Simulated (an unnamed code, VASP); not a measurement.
Given: the input of a run of VASP 6.6.1 on GaN.

Contents of POSCAR:

```
GaN
1.0
    0.0000000000      2.1209041320      2.1209041320
    2.1209041320      0.0000000000      2.1209041320
    2.1209041320      2.1209041320      0.0000000000
Ga N
1 1
Direct
    0.0000000000      0.0000000000      0.0000000000
    0.5000000000      0.5000000000      0.5000000000
```

Contents of INCAR.step1:

```
SYSTEM = GaN
PREC = Accurate
ENCUT = 1460
ISMEAR = -1
SIGMA = 0.05
LREAL = .FALSE.
LASPH = .TRUE.
NELM = 120
NBANDS = 16
GGA = PE
ALGO = Normal
EDIFF = 1E-5
LWAVE = .TRUE.
LCHARG = .FALSE.
GGA_COMPAT = .FALSE.
```

File INCAR.step2:

```
SYSTEM = GaN
PREC = Accurate
ENCUT = 1460
EDIFF = 1E-6
ISMEAR = -1
SIGMA = 0.05
LREAL = .FALSE.
LASPH = .TRUE.
NELM = 120
ALGO = Normal
ISIF = 2
LWAVE = .FALSE.
LCHARG = .FALSE.
METAGGA = R2SCAN
LMIXTAU = .TRUE.
NBANDS = 16
ISTART = 1
GGA_COMPAT = .FALSE.
```

The input KPOINTS:

```
regular mesh
0
G
  11 11 11
  0 0 0
```

Potentials or basis: VASP PAW PBE potentials, release 64 (Ga_d, N_h).

Launch:

```console
$ cat potpaw_PBE.64/Ga_d/POTCAR potpaw_PBE.64/N_h/POTCAR > POTCAR
$ cp INCAR.step1 INCAR
$ mpirun -np 1 vasp_std > vasp.out
$ cp INCAR.step2 INCAR
$ mpirun -np 1 vasp_std > vasp.out
```

Q: Set up the same calculation for the unnamed code. Potentials there: unnamed-code PAW.

A: As run (the cutoff follows the program's own potentials):

Contents of input.yaml:

```yaml
crystal:
  lattice:
    - [0.0, 2.120904132, 2.120904132]
    - [2.120904132, 0.0, 2.120904132]
    - [2.120904132, 2.120904132, 0.0]
  atoms:
    - { symbol: Ga, position: [0.0, 0.0, 0.0] }
    - { symbol: "N", position: [0.5, 0.5, 0.5] }
hamiltonian:
  xc: r2scan
  pseudopotentials: { kind: paw }
kpoints:
  mp_grid: { grid: [11, 11, 11] }
scf:
  occupations: { method: fermi_dirac, width: 0.05 }
output:
  forces: true
  stress: true
  eigenvalues: true
```

Potentials or basis: unnamed-code PAW.

The run is started by

```console
$ dft run input.yaml --threads 2 --pin off --max-ram 5632MiB --backend cpu --events-out ev --progress --plain --runs-dir out
```

Both were run:

|  | VASP | unnamed code | unnamed code less VASP |
| --- | --- | --- | --- |
| gap on the k mesh at the Fermi level (eV) | 1.18 | 1.20 | +0.019 |
| least direct gap on the mesh (eV) | 3.17 | 3.15 | -0.027 |
| pressure (GPa) | -3.2 | -4.1 | -0.97 |

VASP's potentials were made for PBE, not for r2SCAN. With one functional, cell and mesh, what is left measures potentials, basis and numerics.

Noted on the unnamed code's run: odd divisions of the mesh miss points on the zone boundary, where band edges often lie, so the gap on the mesh can be too wide.

Time and hardware:

- unnamed code: 1.6 s of wall time on 2 threads of an AMD EPYC 7R43 (Zen 3), started by `dft run input.yaml --threads 2 --pin off --max-ram 5632MiB --backend cpu --events-out ev --progress --plain --runs-dir out`.

Each run was timed once on a shared host, so it is rough. A run may also have computed things that aren't shown. The unnamed code was a development build.
